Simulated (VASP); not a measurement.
# Si3N4 (P31c) in VASP: notebook

Si3N4 is run at these levels: PBE, r2SCAN; tasks: electric field gradients.

All numbers are computed with VASP 6.6.1; they aren't measurements. Logs are shortened: lines on timing, memory, paths and dates and some standing lists are left out, and cuts for length are marked.

## 1. The cell of the first run

Symmetry: P31c, No. 159, trigonal system. The conventional cell has a = 7.752 Å, b = 7.752 Å, c = 5.619 Å, α = 90.00°, β = 90.00°, γ = 120.00°. Si (site symmetry 1) has 4 N at 1.73 to 1.75 Å within 2.3 Å. Within 2.3 Å of Si (site symmetry 1) lie 4 N at 1.72 to 1.74 Å. N (site symmetry 1) has 3 Si at 1.74 to 1.75 Å within 2.3 Å. N (site symmetry 3) has 3 Si at 1.73 Å within 2.3 Å. Within 2.3 Å of N (site symmetry 1) lie 3 Si at 1.72 to 1.74 Å. Within 2.3 Å of N (site symmetry 3) lie 3 Si at 1.73 Å.

## 2. Electric field gradients, PBE

INCAR reads:

```
SYSTEM = Si3N4
PREC = Accurate
ENCUT = 520
EDIFF = 1E-8
ISMEAR = -1
SIGMA = 0.02
LREAL = Auto
LASPH = .True.
NELM = 100
ALGO = Normal
ISIF = 2
LWAVE = .False.
LCHARG = .False.
GGA = PE
LEFG = .True.
NBANDS = 84
```

KPOINTS reads:

```
regular mesh
0
Gamma
  4 4 5
  0 0 0
```

POSCAR reads:

```
Si3N4
1.0
    7.7522441986      0.0000000000      0.0000000000
   -3.8761220993      6.7136404124      0.0000000000
    0.0000000000      0.0000000000      5.6188519591
Si N
12 16
Direct
    0.0818385600      0.5695935600      0.1963971800
    0.4877550000      0.9181614400      0.1963971800
    0.9137693700      0.1671871600      0.9884792700
    0.5695935600      0.0818385600      0.6963971800
    0.0862306300      0.2534177900      0.4884792700
    0.1671871600      0.9137693700      0.4884792700
    0.4304064400      0.5122450000      0.1963971800
    0.7465822100      0.8328128400      0.4884792700
    0.9181614400      0.4877550000      0.6963971800
    0.5122450000      0.4304064400      0.6963971800
    0.8328128400      0.7465822100      0.9884792700
    0.2534177900      0.0862306300      0.9884792700
    0.3444522200      0.3900008900      0.4690688800
    0.0455486700      0.6555477800      0.4690688800
    0.3900008900      0.3444522200      0.9690688800
    0.6099991100      0.9544513300      0.4690688800
    0.0000000000      0.0000000000      0.9890080700
    0.9963785800      0.3147330500      0.7348454500
    0.0000000000      0.0000000000      0.4890080700
    0.6666666667      0.3333333333      0.6407472700
    0.6816455300      0.6852669500      0.2348454500
    0.6555477800      0.0455486700      0.9690688800
    0.9544513300      0.6099991100      0.9690688800
    0.3333333333      0.6666666667      0.1407472700
    0.0036214200      0.3183544700      0.2348454500
    0.3183544700      0.0036214200      0.7348454500
    0.6852669500      0.6816455300      0.7348454500
    0.3147330500      0.9963785800      0.2348454500
```

Potentials or basis: VASP PAW PBE potentials, release 64 (Si, N).

On the command line:

```bash
cat potpaw_PBE.64/Si/POTCAR potpaw_PBE.64/N/POTCAR > POTCAR
mpirun -np 1 vasp_std > vasp.out
```

OUTCAR:

```text
SYSTEM = Si3N4
   PREC = Accurate
   ENCUT = 520
   EDIFF = 1E-8
   ISMEAR = -1
   LREAL = Auto
   LASPH = .True.
   NELM = 100
   ISIF = 2
   GGA = PE

 ion  position               nearest neighbor table
   1  0.082  0.570  0.196-  24 1.73  23 1.74  25 1.74  14 1.75   6 2.91   7 2.95   2 2.95   3 2.95
                             5 2.96   9 3.02   9 3.02  11 3.10
   2  0.488  0.918  0.196-  24 1.73  22 1.74  28 1.74  16 1.75   8 2.91   1 2.95   7 2.95  12 2.95
                             6 2.96   4 3.02   4 3.02   3 3.10
   3  0.914  0.167  0.988-  25 1.72  17 1.73  18 1.74  22 1.74   4 2.91   1 2.95   9 2.96  12 3.00
                            11 3.00   5 3.04   5 3.04   2 3.10
   4  0.570  0.082  0.696-  20 1.73  16 1.74  26 1.74  22 1.75   3 2.91  10 2.95   9 2.95   6 2.95
                            12 2.96   2 3.02   2 3.02   8 3.10
   5  0.086  0.253  0.488-  18 1.72  19 1.73  25 1.74  13 1.74   7 2.91   9 2.95   1 2.96   6 3.00
                             8 3.00   3 3.04   3 3.04  10 3.10
   6  0.167  0.914  0.488-  26 1.72  19 1.73  28 1.74  14 1.74   1 2.91   4 2.95   2 2.96   8 3.00
                             5 3.00  12 3.04  12 3.04   9 3.10
   7  0.430  0.512  0.196-  24 1.73  15 1.74  21 1.74  13 1.75   5 2.91   1 2.95   2 2.95  11 2.95
                             8 2.96  10 3.02  10 3.02  12 3.10
   8  0.747  0.833  0.488-  27 1.72  19 1.73  21 1.74  16 1.74   2 2.91  10 2.95   7 2.96   6 3.00
                             5 3.00  11 3.04  11 3.04   4 3.10
   9  0.918  0.488  0.696-  20 1.73  14 1.74  18 1.74  23 1.75  11 2.91  10 2.95   4 2.95   5 2.95
[... 9 lines left out ...]
  15  0.390  0.344  0.969-   7 1.74  12 1.74  10 1.75
  16  0.610  0.954  0.469-   4 1.74   8 1.74   2 1.75
  17  0.000  0.000  0.989-  12 1.73   3 1.73  11 1.73
  18  0.996  0.315  0.735-   5 1.72   3 1.74   9 1.74
[... 8 lines left out ...]
  27  0.685  0.682  0.735-   8 1.72  11 1.74  10 1.74
  28  0.315  0.996  0.235-  12 1.72   6 1.74   2 1.74

  LATTYP: Found a hexagonal cell.
 ALAT       =     7.7522441986
 C/A-ratio  =     0.7248032718

  Lattice vectors:

 A1 = (   7.7522441986,   0.0000000000,   0.0000000000)
 A2 = (  -3.8761220993,   6.7136404124,   0.0000000000)
 A3 = (   0.0000000000,   0.0000000000,   5.6188519591)

Analysis of symmetry for initial positions (statically):
=====================================================================
 Subroutine PRICEL returns:
 Original cell was already a primitive cell.

 Routine SETGRP: Setting up the symmetry group for a
 hexagonal supercell.

 Subroutine GETGRP returns: Found  6 space group operations
 (whereof  3 operations were pure point group operations)
 out of a pool of 24 trial point group operations.

The static configuration has the point symmetry C_3 .
 The point group associated with its full space group is C_3v.

Analysis of symmetry for dynamics (positions and initial velocities):
=====================================================================
 Subroutine PRICEL returns:
 Original cell was already a primitive cell.

 Routine SETGRP: Setting up the symmetry group for a
 hexagonal supercell.

 Subroutine GETGRP returns: Found  6 space group operations
 (whereof  3 operations were pure point group operations)
 out of a pool of 24 trial point group operations.

The dynamic configuration has the point symmetry C_3 .
 The point group associated with its full space group is C_3v.

 Subroutine INISYM returns: Found  6 space group operations
 (whereof  3 operations are pure point group operations),
 and found     1 'primitive' translations

----------------------------------------------------------------------------------------

                                     Primitive cell

  volume of cell :     292.4375

  direct lattice vectors                    reciprocal lattice vectors
     7.752244199  0.000000000  0.000000000     0.128994904  0.074475243  0.000000000
    -3.876122099  6.713640412  0.000000000     0.000000000  0.148950486  0.000000000
     0.000000000  0.000000000  5.618851959     0.000000000  0.000000000  0.177972299

  length of vectors
     7.752244199  7.752244199  5.618851959     0.148950486  0.148950486  0.177972299

  position of ions in fractional coordinates (direct lattice)
     0.081838560  0.569593560  0.196397180
     0.487755000  0.918161440  0.196397180
     0.913769370  0.167187160  0.988479270
[... 109 lines left out ...]
   ISTART =      0    job   : 0-new  1-cont  2-samecut
   ICHARG =      2    charge: 1-file 2-atom 10-const
   ISPIN  =      1    spin polarized calculation?
   LNONCOLLINEAR =      F non collinear calculations
   LSORBIT =      F    spin-orbit coupling
   LASPH  =      T    aspherical Exc in radial PAW
   ENCUT  =  520.0 eV  38.22 Ry    6.18 a.u.  14.41 14.41 10.45*2*pi/ulx,y,z
   NELM   =    100;   NELMIN=  2; NELMDL= -5     # of ELM steps
   EDIFF  = 0.1E-07   stopping-criterion for ELM
   LREAL  =      T    real-space projection
   EDIFFG = 0.1E-06   stopping-criterion for IOM
   NSW    =      0    number of steps for IOM
   IBRION =     -1    ionic relax: 0-MD 1-quasi-New 2-CG
   NFREE  =      0    steps in history (QN), initial steepest desc. (CG)
   ISIF   =      2    stress and relaxation
   ISYM   =      2    0-nonsym 1-usesym 2-fastsym
   POTIM  = 0.5000    time-step for ionic-motion
   TEBEG  =    0.0;   TEEND  =   0.0 temperature during run
   PSTRESS=    0.0 pullay stress
   NELECT =     128.0000    total number of electrons
   NUPDOWN=      -1.0000    fix difference up-down
   EMIN   =  10.00;   EMAX   =-10.00  energy-range for DOS
   EFERMI =   0.00;   METHOD = LEGACY
   ISMEAR =    -1;   SIGMA  =   0.02  broadening in eV -4-tet -1-fermi 0-gaus
   EFERMI_NEDOS =   21; number of points for ismear=-14 and -15
   IALGO  =     38    algorithm
   IMIX   =      4    mixing-type and parameters
     AMIX     =   0.40;   BMIX     =  1.00
     AMIX_MAG =   1.60;   BMIX_MAG =  1.00
  volume/ion in A,a.u.               =      10.44        70.48
  Fermi-wavevector in a.u.,A,eV,Ry     =   1.242989  2.348908 21.021280  1.545020
  Thomas-Fermi vector in A             =   2.377319
   LORBIT       =      0    0 simple, 1 ext, 2 COOP (PROOUT), +10 PAW based schemes
   GGA     = PE    functional components
   LHFCALC =     F    Hartree Fock is set to
   AEXX    =    0.0000 exact exchange contribution
   IVDW    =     0    specifies the selected vdW correction
   LEPSILON=     F    determine dielectric tensor
   LRPA    =     F    only Hartree local field effects (RPA)
 non-spin polarized calculation
  energy-cutoff  :      520.00
  volume of cell :      292.44
 maximum number of plane-waves:      7890
 NGX is ok and might be reduce to    60
   NGX = 29   NGY = 29   NGZ = 21

 number of electron     128.0000001 magnetization

 Free energy of the ion-electron system (eV)
  ---------------------------------------------------
  ext. energy  EPLUGINS =         0.00000000
  ---------------------------------------------------
  free energy    TOTEN  =      -228.97866259 eV

  energy without entropy =     -228.97866259  energy(sigma->0) =     -228.97866259

 E-fermi :   6.9748     XC(G=0): -10.7791

 val. band max:        6.4922629535   @ k =   0.5000   0.0000   0.0000
 cond. band min:      11.2113168309   @ k =   0.0000   0.0000   0.0000
 fundamental gap:      4.7190538774
 Fermi energy:         6.9748104466

 k-point     1 :       0.0000    0.0000    0.0000
  band No.  band energies     occupation
      1     -11.6062      2.00000
      2     -10.0352      2.00000
      3     -10.0352      2.00000
      4      -9.5637      2.00000
      5      -9.5637      2.00000
      6      -9.4912      2.00000
[... 1095 lines left out ...]
     75      13.5397      0.00000
     76      13.5804      0.00000
 [bands above 76 left out]

------------------------ aborting loop because EDIFF is reached ----------------------------------------

  FORCE on cell =-STRESS in cart. coord.  units (eV):
  Direction    XX          YY          ZZ          XY          YZ          ZX
  --------------------------------------------------------------------------------------
  -------------------------------------------------------------------------------------
  Total        9.7493353      9.7493354     10.0320014      0.0000000      0.0000000     -0.0000000
  in kB       53.4136776     53.4136776     54.9623197      0.0000000      0.0000000     -0.0000000
  external PRESSURE =      53.9298916 kB  Pullay stress =       0.0000000 kB

 VOLUME and BASIS-vectors are now :
 -----------------------------------------------------------------------------
  energy-cutoff  :      520.00
  volume of cell :      292.44
      direct lattice vectors                 reciprocal lattice vectors
     7.752244199  0.000000000  0.000000000     0.128994904  0.074475243  0.000000000
    -3.876122099  6.713640412  0.000000000     0.000000000  0.148950486  0.000000000
     0.000000000  0.000000000  5.618851959     0.000000000  0.000000000  0.177972299

 POSITION                                       TOTAL-FORCE (eV/Angst)
 -----------------------------------------------------------------------------------
     -1.57338      3.82405      1.10353         0.027719      0.113167     -0.028664
      0.22229      6.16421      1.10353         0.084146     -0.080589     -0.028664
      6.43573      1.12243      5.55412         0.003985     -0.022177     -0.000013
      4.09841      0.54943      3.91295         0.084146      0.080589     -0.028664
     -0.31380      1.70136      2.74469         0.017213     -0.014540     -0.000013
     -2.24581      6.13472      2.74469        -0.021199     -0.007637     -0.000013
[... 20 lines left out ...]
      2.67022      4.57632      4.12899        -0.074283      0.025938      0.039042
     -1.42220      6.68933      1.31956         0.014678      0.077300      0.039042
 -----------------------------------------------------------------------------------
    total drift:                               -0.000001     -0.000001      0.003186

  FREE ENERGIE OF THE ION-ELECTRON SYSTEM (eV)
  ---------------------------------------------------
  free  energy   TOTEN  =      -228.9786625870 eV

  energy  without entropy=     -228.9786625870  energy(sigma->0) =     -228.97866259

 Electric field gradients (V/A^2)
---------------------------------------------------------------------
 ion       V_xx      V_yy      V_zz      V_xy      V_xz      V_yz
---------------------------------------------------------------------
   1     -13.644    12.428     1.216    -0.495    -3.882     3.238
   2       6.339    -7.555     1.216   -11.042     4.745     1.743
   3      -1.146     2.278    -1.132     1.596    -4.342    -6.741
   4       6.339    -7.555     1.216    11.042     4.745    -1.743
   5       2.804    -1.672    -1.132    -0.684     8.009     0.390
   6       0.039     1.093    -1.132     2.280    -3.667    -7.131
[... 20 lines left out ...]
  27     -25.815    12.863    12.952    15.397    21.981    -6.693
  28      16.528   -29.480    12.952    -9.050    -5.195   -22.383
---------------------------------------------------------------------

 Electric field gradients after diagonalization (V/A^2)
 (convention: |V_zz| > |V_xx| > |V_yy|)
----------------------------------------------------------------------
 ion       V_xx      V_yy      V_zz     asymmetry (V_yy - V_xx)/ V_zz
----------------------------------------------------------------------
   1      13.381     1.220   -14.601       0.833
   2      13.381     1.220   -14.601       0.833
   3      -7.503    -1.589     9.092       0.650
   4      13.381     1.220   -14.601       0.833
   5      -7.503    -1.589     9.092       0.650
   6      -7.503    -1.589     9.092       0.650
[... 20 lines left out ...]
  27      22.886    18.087   -40.973       0.117
  28      22.886    18.088   -40.974       0.117
----------------------------------------------------------------------

           NMR quadrupolar parameters

 Cq : quadrupolar parameter    Cq=e*Q*V_zz/h
 eta: asymmetry parameters     (V_yy - V_xx)/ V_zz
 Q  : nuclear electric quadrupole moment in mb (millibarn)
----------------------------------------------------------------------
 ion       Cq(MHz)       eta       Q (mb)
----------------------------------------------------------------------
   1      -0.035       0.833       1.000
   2      -0.035       0.833       1.000
   3       0.022       0.650       1.000
   4      -0.035       0.833       1.000
   5       0.022       0.650       1.000
   6       0.022       0.650       1.000
[... 20 lines left out ...]
  27      -0.099       0.117       1.000
  28      -0.099       0.117       1.000
----------------------------------------------------------------------
```

Wall time 17 min (1 thread of AMD EPYC 7R43 (Zen 3), shared host); peak memory 0.44 GiB.

Results:

* Free energy: -228.9787 eV
* Pressure: 5.4 GPa
* Largest force: 0.130 eV/Å
* Band gap on the k mesh: 4.72 eV, indirect (least direct gap 4.78 eV)

Forces in eV/Å, atoms in the order of the input:
```
Si   0.028  0.113 -0.029
Si   0.084 -0.081 -0.029
Si   0.004 -0.022  0.000
Si   0.084  0.081 -0.029
Si   0.017 -0.015  0.000
Si  -0.021 -0.008  0.000
Si  -0.112 -0.033 -0.029
Si   0.004  0.022  0.000
Si  -0.112  0.033 -0.029
Si   0.028 -0.113 -0.029
Si   0.017  0.015  0.000
Si  -0.021  0.008  0.000
N    0.056  0.004  0.031
N   -0.025 -0.050  0.031
N   -0.025  0.050  0.031
N   -0.031  0.047  0.031
N    0.000  0.000  0.007
N    0.060  0.051  0.039
N    0.000  0.000  0.007
N    0.000  0.000 -0.130
N    0.060 -0.051  0.039
N   -0.031 -0.047  0.031
N    0.056 -0.004  0.031
N    0.000  0.000 -0.130
N   -0.074 -0.026  0.039
N    0.015 -0.077  0.039
N   -0.074  0.026  0.039
N    0.015  0.077  0.039
```

Electric field gradients, principal values (V/Å²):
```
 atom   least  middle  greatest (by size)
 1 Si   1.220  13.381             -14.601
 2 Si   1.220  13.381             -14.601
 3 Si  -1.589  -7.503               9.092
 4 Si   1.220  13.381             -14.601
 5 Si  -1.589  -7.503               9.092
 6 Si  -1.589  -7.503               9.092
 7 Si   1.220  13.381             -14.601
 8 Si  -1.589  -7.502               9.092
 9 Si   1.220  13.381             -14.601
10 Si   1.220  13.381             -14.601
11 Si  -1.589  -7.502               9.092
12 Si  -1.589  -7.503               9.092
 13 N  19.088  23.483             -42.571
 14 N  19.089  23.482             -42.571
 15 N  19.088  23.483             -42.571
 16 N  19.089  23.483             -42.572
 17 N  26.006  26.007             -52.014
 18 N  18.088  22.886             -40.974
 19 N  26.006  26.007             -52.014
 20 N  17.556  17.557             -35.113
 21 N  18.087  22.886             -40.973
 22 N  19.089  23.482             -42.571
 23 N  19.089  23.483             -42.572
 24 N  17.556  17.557             -35.113
 25 N  18.087  22.886             -40.974
 26 N  18.087  22.886             -40.974
 27 N  18.087  22.886             -40.973
 28 N  18.088  22.886             -40.974
```

Caveat: without QUAD_EFG the Cq values of the log hold for a quadrupole moment of 1 mb, not for the nuclei. A k mesh can miss the band edges.

(Continued in part 2 of 2.)
